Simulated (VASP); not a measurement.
ZnCo3:

```
Zn Co
1.0
     0.00000    2.84463    2.84463
     2.84463    0.00000    2.84463
     2.84463    2.84463    0.00000
Zn Co
1 3
Direct
  0.00000 0.00000 0.00000
  0.25000 0.25000 0.25000
  0.75000 0.75000 0.75000
  0.50000 0.50000 0.50000
```

Base run:

* Program: VASP 6.6.1
* Functional: LDA
* Potentials or basis: VASP PAW LDA potentials, release 64 (Zn, Co)
* Cutoff: 600 eV
* k mesh: 7 × 7 × 7
* Occupations: fermi-dirac, width 0.05 eV
* Spin: collinear spin, ferromagnetic start
* Starting moments: [-0.03, 1.54, 1.54, 2.04] μB
* Fixed moment: 4.5 μB

Its results: pressure -15.3 GPa; site moments Zn -0.03; Co +1.38, +1.80 (each value once) μB.

**Question.** The run is repeated on the same cell with these changes: fixed moment from 4.5 μB to 9 μB; moments at the start from [-0.03, 1.54, 1.54, 2.04] to [0.3, 2.89, 2.89, 2.92]. What comes out?

**Answer.** Pressure 11.9 GPa; site moments Zn +0.36; Co +2.69, +2.70 (each value once) μB.

Caveats: the total moment is fixed, so each spin has its own Fermi level and the state may be an excited one; the cell stands under tension (at least some runs); the cell stands under pressure (at least some runs).

Time and hardware: of two timed runs behind this (LDA single point; inputs of 4 atoms), the shorter took 1.9 min of wall time and the longer 2.2 min, on one MPI rank of Intel Xeon 8259CL. Launch command: `mpirun -np 1 vasp_std > vasp.out`. The hosts were shared with other jobs.
